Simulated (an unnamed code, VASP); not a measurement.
LiCl: VASP beside the unnamed code

INCAR

```
SYSTEM = LiCl
PREC = Accurate
ENCUT = 600
EDIFF = 1E-6
ISMEAR = 0
SIGMA = 0.02
LREAL = .FALSE.
LASPH = .TRUE.
NELM = 100
ALGO = Normal
ISIF = 3
LWAVE = .FALSE.
LCHARG = .FALSE.
GGA = PE
IBRION = 2
NSW = 100
EDIFFG = -0.01
```

The input KPOINTS:

```
Automatic mesh
0
G
  6 6 2
  0 0 0
```

POSCAR

```
LiCl
1.0
    3.9039040289      0.0000000000      0.0000000000
   -1.9519520144      3.3808800630      0.0000000000
    0.0000000000      0.0000000000     19.0182962660
Li Cl
6 6
Direct
    0.0000000000      0.0000000000      0.1875667989
    0.0000000000      0.0000000000      0.6875667989
    0.3333333333      0.6666666667      0.5205846027
    0.6666666667      0.3333333333      0.0205846027
    0.3333333333      0.6666666667      0.8535221771
    0.6666666667      0.3333333333      0.3535221771
    0.0000000000      0.0000000000      0.3128113332
    0.0000000000      0.0000000000      0.8128113332
    0.3333333333      0.6666666667      0.9792565448
    0.6666666667      0.3333333333      0.4792565448
    0.3333333333      0.6666666667      0.6462585433
    0.6666666667      0.3333333333      0.1462585433
```

Input for the unnamed code:

```yaml
crystal:
  lattice:
    - [3.9039040289, 0.0, 0.0]
    - [-1.9519520144, 3.380880063, 0.0]
    - [0.0, 0.0, 19.018296266]
  atoms:
    - { symbol: Li, position: [0.0, 0.0, 0.1875667989] }
    - { symbol: Li, position: [0.0, 0.0, 0.6875667989] }
    - { symbol: Li, position: [0.3333333333, 0.6666666667, 0.5205846027] }
    - { symbol: Li, position: [0.6666666667, 0.3333333333, 0.0205846027] }
    - { symbol: Li, position: [0.3333333333, 0.6666666667, 0.8535221771] }
    - { symbol: Li, position: [0.6666666667, 0.3333333333, 0.3535221771] }
    - { symbol: Cl, position: [0.0, 0.0, 0.3128113332] }
    - { symbol: Cl, position: [0.0, 0.0, 0.8128113332] }
    - { symbol: Cl, position: [0.3333333333, 0.6666666667, 0.9792565448] }
    - { symbol: Cl, position: [0.6666666667, 0.3333333333, 0.4792565448] }
    - { symbol: Cl, position: [0.3333333333, 0.6666666667, 0.6462585433] }
    - { symbol: Cl, position: [0.6666666667, 0.3333333333, 0.1462585433] }
basis:
  ecutwfc: 420
kpoints:
  mp_grid: { grid: [6, 6, 2] }
hamiltonian:
  xc: pbe
scf:
  occupations: { method: gaussian, width: 0.02 }
output:
  forces: true
  stress: true
  eigenvalues: true
  write_density: true
  write_potential: true
  elf: true
  volumetric_format: npy
relax:
  adjacent_minimum: "off"
  f_tol: 0.01
  max_steps: 80
  cell: { stress_tol: 0.05 }
```

Alike in both runs: task relaxation of cell and atoms; functional PBE; k mesh 6 × 6 × 2; occupations gaussian, width 0.02 eV; no spin polarisation.

|  | VASP | unnamed code |
| --- | --- | --- |
| version | VASP 6.6.1 | unnamed code |
| potentials or method | VASP PAW PBE potentials, release 64 (Li_sv, Cl) | scalar-relativistic, plane waves, PAW |
| plane-wave cutoff (eV) | 600 | 420 |
| valence electrons in the cell | 60 | 60 |

```tsv
	VASP	unnamed code	unnamed code less VASP
gap on the k mesh at the Fermi level, each at its own relaxed structure (eV)	5.97	5.95	-0.011
relaxed volume (Å³/atom)	20.92	20.95	+0.036
relaxed length of the cell vector where the two differ most in proportion (Å)	3.904	3.906	+0.0023
```

Noted on VASP's run: the cutoff is under 1.25 times that of the potentials, so the pressure is a little rough; the relaxation stopped at its first step, so nothing moved.

How long it took:

|  | VASP | unnamed code |
| --- | --- | --- |
| wall time | not given | 33 s |
| run on | 1 core | 1 thread |
| processor | Intel Xeon 8259CL | Arm Neoverse V2 |
| launch command | `mpirun -np 1 vasp_std > vasp.out` | `dft run input.yaml --threads 1 --pin off --max-ram 2560MiB --backend cpu --events-out ev --progress --plain --runs-dir out` |

Each run was timed once on a host shared with other jobs, which can slow it. The unnamed code's time covers its whole relaxation, of 3 steps. The unnamed code was a development build. These times show the scale of the cost.
